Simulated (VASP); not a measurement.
Set up this calculation in VASP 6.6.1, as the native input.

| Property | Result |
| --- | --- |
| Task | single point |
| Functional | LDA |
| Potentials or basis | VASP PAW LDA potentials, release 64 (H) |
| Cutoff | 400 eV |
| k mesh | 1 × 1 × 1 |
| Occupations | gaussian, width 0.01 eV |
| Spin | no spin polarisation |
| Dipole correction | no |
| Further INCAR settings | ALGO = Normal; EDIFF = 1e-06; NBANDS = 8; NELMDL = -8 |

The structure of H2 lies in POSCAR:

```
H
1.0
    8.0000000000      0.0000000000      0.0000000000
    0.0000000000      8.0000000000      0.0000000000
    0.0000000000      0.0000000000      8.0000000000
H
2
Direct
    0.5000000000      0.5000000000      0.4250000000
    0.5000000000      0.5000000000      0.5750000000
```

The input as run:

INCAR

```
SYSTEM = H
ALGO = Normal
EDIFF = 1E-6
ENCUT = 400
GGA_COMPAT = .FALSE.
ISIF = 2
ISMEAR = 0
LASPH = .TRUE.
LCHARG = .FALSE.
LREAL = .FALSE.
LWAVE = .FALSE.
NBANDS = 8
NELM = 120
NELMDL = -8
PREC = Accurate
SIGMA = 0.01
```

KPOINTS

```
k-points
0
G
  1 1 1
  0 0 0
```

Potentials or basis: VASP PAW LDA potentials, release 64 (H).

Launch:

```bash
$ cat potpaw_LDA.64/H/POTCAR > POTCAR
$ mpirun -np 1 vasp_gam > vasp.out
```

Results of the run:

```
Largest force                   : 4.484 eV/Å
Gap between the frontier levels : 6.91 eV
```

It took 8.5 s on 1 thread of AMD EPYC 7R43 64-Core Processor (Zen 3), on a shared host, peak memory 0.23 GiB.
